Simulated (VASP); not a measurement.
Input of a VASP 6.6.1 run:

Contents of INCAR:

```
SYSTEM = Ta
ALGO = Normal
EDIFF = 1E-6
ENCUT = 500
GGA = PE
GGA_COMPAT = .FALSE.
ISIF = 2
ISMEAR = 0
LASPH = .TRUE.
LCHARG = .FALSE.
LREAL = .FALSE.
LWAVE = .FALSE.
NBANDS = 12
NELM = 120
PREC = Accurate
SIGMA = 0.1
```

KPOINTS

```
k-points
0
G
  8 8 8
  0 0 0
```

File POSCAR:

```
Ta
1.0
    0.0000000000      2.0800838231      2.0800838231
    2.0800838231      0.0000000000      2.0800838231
    2.0800838231      2.0800838231      0.0000000000
Ta
1
Direct
    0.0000000000      0.0000000000      0.0000000000
```

Potentials or basis: VASP PAW PBE potentials, release 64 (Ta_pv).

The run is started by

```bash
$ cat potpaw_PBE.64/Ta_pv/POTCAR > POTCAR
$ mpirun -np 1 vasp_std > vasp.out
```

Problem. What does it give for the band gap on the k mesh?

Solution. Zero (an odd number of electrons rules out a gap without spin polarisation).

Problem. Estimate the pressure.

Solution. 10.8 GPa.

Caveat: the cell stands under pressure; spin-orbit coupling is left out, which moves the levels of the heavy elements.

The PBE single point behind this took 3.8 s of wall time on one MPI rank of Intel Xeon 8481C. The host was shared with other jobs, which can slow a run.
